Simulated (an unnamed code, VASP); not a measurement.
## Two plane-wave programs on C

```
CELL_PARAMETERS angstrom
0.00000 1.79518 1.79518
1.79518 0.00000 1.79518
1.79518 1.79518 0.00000
ATOMIC_POSITIONS crystal
C 0.75000 0.75000 0.75000
C 0.50000 0.50000 0.50000
```

Alike in both runs: task single point; functional r2SCAN; dispersion D4; k mesh 13 × 13 × 13; occupations fermi-dirac, width 0.05 eV; no spin polarisation.

```csv
,VASP,unnamed code
version,VASP 6.6.1,unnamed code
potentials or method,"VASP PAW PBE potentials, release 64 (C_h)",unnamed-code PAW
plane-wave cutoff (eV),1430,500
valence electrons in the cell,8,8
```

The unnamed code gave:

```
gap on the k mesh at the Fermi level (eV) : 4.32
least direct gap on the mesh (eV)         : 5.82
pressure (GPa)                            : -12.9
```

Estimate VASP's values.

gap on the k mesh at the Fermi level (eV): 4.32; least direct gap on the mesh (eV): 5.82; pressure (GPa): -13.5.

VASP's potentials were made for PBE, not for r2SCAN.

Noted on the unnamed code's run: odd divisions of the mesh miss points on the zone boundary, where band edges often lie, so the gap on the mesh can be too wide.

How long it took:

- unnamed code: 1.1 s of wall time on 2 threads of an Intel Xeon at 2.6 GHz (Ice Lake), started by `dft run input.yaml --threads 2 --pin off --max-ram 5120MiB --backend cpu --events-out ev --progress --plain --runs-dir out`.

Each run was timed once on a shared host, so it is rough. A time includes anything else that the run computed. The unnamed code was a development build.
